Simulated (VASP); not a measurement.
# InSb (I-4m2) in VASP: notebook

Runs on InSb. Level: PBE. Tasks: single point.

Program: VASP 6.6.1. These are calculated values, not measurements. Logs are shortened: lines on timing, memory, paths and dates and some standing lists are left out, and cuts for length are marked.

### 1 The cell of the first run

The structure is tetragonal, space group I-4m2 (No. 119). The conventional cell has a = 4.002 Å, b = 4.002 Å, c = 8.489 Å, α = 90.00°, β = 90.00°, γ = 90.00°. Within 3.8 Å of In (site symmetry -4m2) lie 4 Sb at 2.92 Å. Within 3.8 Å of Sb (site symmetry -4m2) lie 4 In at 2.92 Å.

### 2 Single point, PBE

Input file INCAR:

```
SYSTEM = InSb
  ALGO = Normal
  EDIFF = 1E-6
  ENCUT = 520
  GGA = PE
  ISIF = 2
  ISMEAR = 0
  LASPH = .TRUE.
  LCHARG = .TRUE.
  LELF = .TRUE.
  LREAL = .FALSE.
  LVHAR = .TRUE.
  LWAVE = .FALSE.
  NBANDS = 16
  NELM = 60
  PREC = Accurate
  SIGMA = 0.15
```

Input file KPOINTS:

```
k-points
0
G
  14 14 14
  0 0 0
```

Input file POSCAR:

```
InSb
1.0
    0.0000000000      2.8296144833      4.2444217250
    2.8296144833      0.0000000000      4.2444217250
    2.8296144833      2.8296144833      0.0000000000
In Sb
1 1
Direct
    0.0000000000      0.0000000000      0.0000000000
    0.7500000000      0.7500000000      0.7500000000
```

Potentials or basis: VASP PAW PBE potentials, release 64 (In_d, Sb).

Command:

```sh
> cat potpaw_PBE.64/In_d/POTCAR potpaw_PBE.64/Sb/POTCAR > POTCAR
> mpirun -np 1 vasp_std > vasp.out
```

OUTCAR:

```text
SYSTEM = InSb
   EDIFF = 1E-6
   ENCUT = 520
   GGA = PE
   ISIF = 2
   ISMEAR = 0
   LASPH = .TRUE.
   LREAL = .FALSE.
   NELM = 60
   PREC = Accurate

 ion  position               nearest neighbor table
   1  0.000  0.000  0.000-   2 2.92   2 2.92   2 2.92   2 2.92
   2  0.750  0.750  0.750-   1 2.92   1 2.92   1 2.92   1 2.92

  LATTYP: Found a body centered tetragonal cell.
 ALAT       =     4.0016791786
 C/A-ratio  =     2.1213203436

  Lattice vectors:

 A1 = (  -2.8296144833,   0.0000000000,   4.2444217250)
 A2 = (   2.8296144833,   0.0000000000,   4.2444217250)
 A3 = (   0.0000000000,   2.8296144833,  -4.2444217250)

Analysis of symmetry for initial positions (statically):
=====================================================================
 Subroutine PRICEL returns:
 Original cell was already a primitive cell.

 Routine SETGRP: Setting up the symmetry group for a
 body centered tetragonal supercell.

 Subroutine GETGRP returns: Found  8 space group operations
 (whereof  8 operations were pure point group operations)
 out of a pool of 16 trial point group operations.

The static configuration has the point symmetry D_2d.

Analysis of symmetry for dynamics (positions and initial velocities):
=====================================================================
 Subroutine PRICEL returns:
 Original cell was already a primitive cell.

 Routine SETGRP: Setting up the symmetry group for a
 body centered tetragonal supercell.

 Subroutine GETGRP returns: Found  8 space group operations
 (whereof  8 operations were pure point group operations)
 out of a pool of 16 trial point group operations.

The dynamic configuration has the point symmetry D_2d.

 Subroutine INISYM returns: Found  8 space group operations
 (whereof  8 operations are pure point group operations),
 and found     1 'primitive' translations

----------------------------------------------------------------------------------------

                                     Primitive cell

  volume of cell :      67.9678

  direct lattice vectors                    reciprocal lattice vectors
     0.000000000  2.829614483  4.244421725    -0.176702517  0.176702517  0.117801678
     2.829614483  0.000000000  4.244421725     0.176702517 -0.176702517  0.117801678
     2.829614483  2.829614483  0.000000000     0.176702517  0.176702517 -0.117801678

  length of vectors
     5.101160055  5.101160055  4.001679179     0.276269423  0.276269423  0.276269423

  position of ions in fractional coordinates (direct lattice)
     0.000000000  0.000000000  0.000000000
     0.750000000  0.750000000  0.750000000

  ion indices of the primitive-cell ions
   primitive index   ion index
                 1           1
                 2           2

----------------------------------------------------------------------------------------

 KPOINTS: k-points

Automatic generation of k-mesh.
 Grid dimensions read from file:
 generate k-points for:   14   14   14

 Generating k-lattice:

  Cartesian coordinates                     Fractional coordinates (reciprocal lattice)
    -0.012621608  0.012621608  0.008414406     0.071428571  0.000000000  0.000000000
     0.012621608 -0.012621608  0.008414406     0.000000000  0.071428571  0.000000000
     0.012621608  0.012621608 -0.008414406     0.000000000  0.000000000  0.071428571

  Length of vectors
     0.019733530  0.019733530  0.019733530

  Shift w.r.t. Gamma in fractional coordinates (k-lattice)
     0.000000000  0.000000000  0.000000000

 Subroutine IBZKPT returns following result:
 ===========================================

 Found    244 irreducible k-points:

 Following reciprocal coordinates:
            Coordinates               Weight
  0.000000  0.000000  0.000000      1.000000
  0.071429 -0.000000  0.000000      8.000000
  0.142857 -0.000000  0.000000      8.000000
  0.214286 -0.000000  0.000000      8.000000
  0.285714  0.000000  0.000000      8.000000
  0.357143  0.000000  0.000000      8.000000
[... 16 lines left out ...]
  0.214286  0.142857  0.000000      8.000000
  0.285714  0.142857  0.000000      8.000000
 [... further k-points ...]
   k-points           NKPTS =    244   k-points in BZ     NKDIM =    244   number of bands    NBANDS=     16
   number of dos      NEDOS =    301   number of ions     NIONS =      2
   total plane-waves  NPLWV =  48000
   dimension x,y,z NGX =    40 NGY =   40 NGZ =   30
   dimension x,y,z NGXF=    80 NGYF=   80 NGZF=   60
   ions per type =               1   1
   NGX,Y,Z   is equivalent  to a cutoff of  13.04, 13.04, 12.46 a.u.
   NGXF,Y,Z  is equivalent  to a cutoff of  26.07, 26.07, 24.93 a.u.
 SYSTEM =  InSb
   PREC   = accura    normal or accurate (medium, high low for compatibility)
   ISTART =      0    job   : 0-new  1-cont  2-samecut
   ICHARG =      2    charge: 1-file 2-atom 10-const
   ISPIN  =      1    spin polarized calculation?
   LNONCOLLINEAR =      F non collinear calculations
   LSORBIT =      F    spin-orbit coupling
   LASPH  =      T    aspherical Exc in radial PAW
   ENCUT  =  520.0 eV  38.22 Ry    6.18 a.u.   9.48  9.48  7.44*2*pi/ulx,y,z
   NELM   =     60;   NELMIN=  2; NELMDL= -5     # of ELM steps
   EDIFF  = 0.1E-05   stopping-criterion for ELM
   LREAL  =      F    real-space projection
   EDIFFG = 0.1E-04   stopping-criterion for IOM
   NSW    =      0    number of steps for IOM
   IBRION =     -1    ionic relax: 0-MD 1-quasi-New 2-CG
   NFREE  =      0    steps in history (QN), initial steepest desc. (CG)
   ISIF   =      2    stress and relaxation
   ISYM   =      2    0-nonsym 1-usesym 2-fastsym
   POTIM  = 0.5000    time-step for ionic-motion
   TEBEG  =    0.0;   TEEND  =   0.0 temperature during run
   PSTRESS=    0.0 pullay stress
   NELECT =      18.0000    total number of electrons
   NUPDOWN=      -1.0000    fix difference up-down
   EMIN   =  10.00;   EMAX   =-10.00  energy-range for DOS
   EFERMI =   0.00;   METHOD = LEGACY
   ISMEAR =     0;   SIGMA  =   0.15  broadening in eV -4-tet -1-fermi 0-gaus
   EFERMI_NEDOS =   21; number of points for ismear=-14 and -15
   IALGO  =     38    algorithm
   IMIX   =      4    mixing-type and parameters
     AMIX     =   0.40;   BMIX     =  1.00
     AMIX_MAG =   1.60;   BMIX_MAG =  1.00
  volume/ion in A,a.u.               =      33.98       229.33
  Fermi-wavevector in a.u.,A,eV,Ry     =   1.051311  1.986690 15.037912  1.105255
  Thomas-Fermi vector in A             =   2.186349
   LORBIT       =      0    0 simple, 1 ext, 2 COOP (PROOUT), +10 PAW based schemes
   GGA     = PE    functional components
   LHFCALC =     F    Hartree Fock is set to
   AEXX    =    0.0000 exact exchange contribution
   IVDW    =     0    specifies the selected vdW correction
   LEPSILON=     F    determine dielectric tensor
   LRPA    =     F    only Hartree local field effects (RPA)
 non-spin polarized calculation
 Gauss-broadening in eV      SIGMA  =   0.15
  energy-cutoff  :      520.00
  volume of cell :       67.97
 maximum number of plane-waves:      1863
 NGX is ok and might be reduce to    40

 number of electron      17.9999998 magnetization

 Free energy of the ion-electron system (eV)
  ---------------------------------------------------
  ext. energy  EPLUGINS =         0.00000000
  ---------------------------------------------------
  free energy    TOTEN  =        -6.24778021 eV

  energy without entropy =       -6.23299841  energy(sigma->0) =       -6.24038931

 E-fermi :   5.4646     XC(G=0):  -8.8589

 val. band max:        5.4572181680   @ k =   0.1429   0.1429   0.0000
 cond. band min:       5.4656104804   @ k =  -0.4286   0.1429   0.2857
 fundamental gap:      0.0083923125
 Fermi energy:         5.4646253749

 k-point     1 :       0.0000    0.0000    0.0000
  band No.  band energies     occupation
      1      -9.4803      2.00000
      2      -9.3990      2.00000
      3      -9.3990      2.00000
      4      -9.3895      2.00000
      5      -9.3708      2.00000
      6      -5.4030      2.00000
[... 8 lines left out ...]
     15      11.6510      0.00000
     16      11.7477      0.00000

 k-point     2 :       0.0714   -0.0000    0.0000
  band No.  band energies     occupation
      1      -9.4780      2.00000
      2      -9.4026      2.00000
      3      -9.3984      2.00000
      4      -9.3869      2.00000
      5      -9.3718      2.00000
      6      -5.3559      2.00000
[... 8 lines left out ...]
     15      11.7502      0.00000
     16      12.2840      0.00000

 k-point     3 :       0.1429   -0.0000    0.0000
  band No.  band energies     occupation
      1      -9.4718      2.00000
      2      -9.4107      2.00000
      3      -9.3969      2.00000
      4      -9.3814      2.00000
      5      -9.3744      2.00000
      6      -5.2172      2.00000
[... 8 lines left out ...]
     15      12.1014      0.00000
     16      13.4914      0.00000

 k-point     4 :       0.2143   -0.0000    0.0000
  band No.  band energies     occupation
      1      -9.4638      2.00000
      2      -9.4211      2.00000
      3      -9.3948      2.00000
      4      -9.3781      2.00000
      5      -9.3739      2.00000
      6      -4.9957      2.00000
[... 8 lines left out ...]
     15      12.7643      0.00000
     16      14.3224      0.00000
[... 324 lines left out ...]
 k-point    22 :       0.1429    0.1429    0.0000
  band No.  band energies     occupation
      1      -9.4848      2.00000
      2      -9.3956      2.00000
      3      -9.3956      2.00000
      4      -9.3842      2.00000
      5      -9.3708      2.00000
      6      -5.2644      2.00000
[... 8 lines left out ...]
     15      11.8425      0.00000
     16      12.9232      0.00000

 k-point    23 :       0.2143    0.1429    0.0000
  band No.  band energies     occupation
      1      -9.4842      2.00000
      2      -9.3977      2.00000
      3      -9.3938      2.00000
      4      -9.3797      2.00000
      5      -9.3717      2.00000
      6      -5.1512      2.00000
[... 8 lines left out ...]
     15      12.3435      0.00000
     16      13.5524      0.00000

 k-point    24 :       0.2857    0.1429    0.0000
  band No.  band energies     occupation
      1      -9.4795      2.00000
      2      -9.4047      2.00000
      3      -9.3915      2.00000
      4      -9.3743      2.00000
      5      -9.3732      2.00000
      6      -4.9536      2.00000
[... 8 lines left out ...]
     15      12.9439      0.00000
     16      14.6091      0.00000

 [... further k-points ...]

------------------------ aborting loop because EDIFF is reached ----------------------------------------

  FORCE on cell =-STRESS in cart. coord.  units (eV):
  Direction    XX          YY          ZZ          XY          YZ          ZX
  --------------------------------------------------------------------------------------
  -------------------------------------------------------------------------------------
  Total        1.6205679      1.6205679     -1.1316855      0.0000000     -0.0000000      0.0000000
  in kB       38.2010016     38.2010016    -26.6767727      0.0000000     -0.0000000      0.0000000
  external PRESSURE =      16.5750769 kB  Pullay stress =       0.0000000 kB

 VOLUME and BASIS-vectors are now :
 -----------------------------------------------------------------------------
  energy-cutoff  :      520.00
  volume of cell :       67.97
      direct lattice vectors                 reciprocal lattice vectors
     0.000000000  2.829614483  4.244421725    -0.176702517  0.176702517  0.117801678
     2.829614483  0.000000000  4.244421725     0.176702517 -0.176702517  0.117801678
     2.829614483  2.829614483  0.000000000     0.176702517  0.176702517 -0.117801678

 POSITION                                       TOTAL-FORCE (eV/Angst)
 -----------------------------------------------------------------------------------
      0.00000      0.00000      0.00000         0.000000      0.000000     -0.000000
      4.24442      4.24442      6.36663        -0.000000     -0.000000      0.000000
 -----------------------------------------------------------------------------------
    total drift:                                0.000001      0.000001     -0.000000

  FREE ENERGIE OF THE ION-ELECTRON SYSTEM (eV)
  ---------------------------------------------------
  free  energy   TOTEN  =        -6.2477802110 eV

  energy  without entropy=       -6.2329984053  energy(sigma->0) =       -6.24038931
```

Wall time 2.6 min (1 thread of Intel Xeon Platinum 8488C (Sapphire Rapids), shared host); peak memory 0.42 GiB.

What came out:

| Quantity | Value |
| --- | --- |
| Free energy | -6.2478 eV |
| Pressure | 1.7 GPa |
| Band gap on the k mesh | zero (bands 9 and 10 overlap by 0.79 eV) |

Levels at points of the mesh, in eV from the Fermi level:
```tsv
k point	band 5	band 6	band 7	band 8	band 9	band 10	band 11	band 12	band 13	band 14
(0.00, 0.00, 0.00)	-14.84	-10.87	-2.35	-2.05	0.57	0.57	3.14	3.14	3.87	5.02
(0.50, 0.00, 0.00)	-14.81	-9.50	-5.76	-2.60	-1.16	0.45	4.32	4.77	5.26	6.82
(0.50, 0.50, 0.00)	-14.83	-9.80	-7.13	-0.78	-0.78	2.76	2.99	5.95	6.98	6.98
(0.50, 0.00, 0.50)	-14.81	-8.55	-5.28	-2.97	-2.66	0.05	0.43	4.72	5.06	5.87
```

Caveat: the stress differs along the axes, from -3 to 4 GPa; semilocal functionals underestimate gaps, and a narrow one can read as zero; spin-orbit coupling is left out, which moves the levels of the heavy elements.

(Continued in part 2 of 2.)

The gap in the log of VASP goes by the Fermi energy; the results here count the filled bands.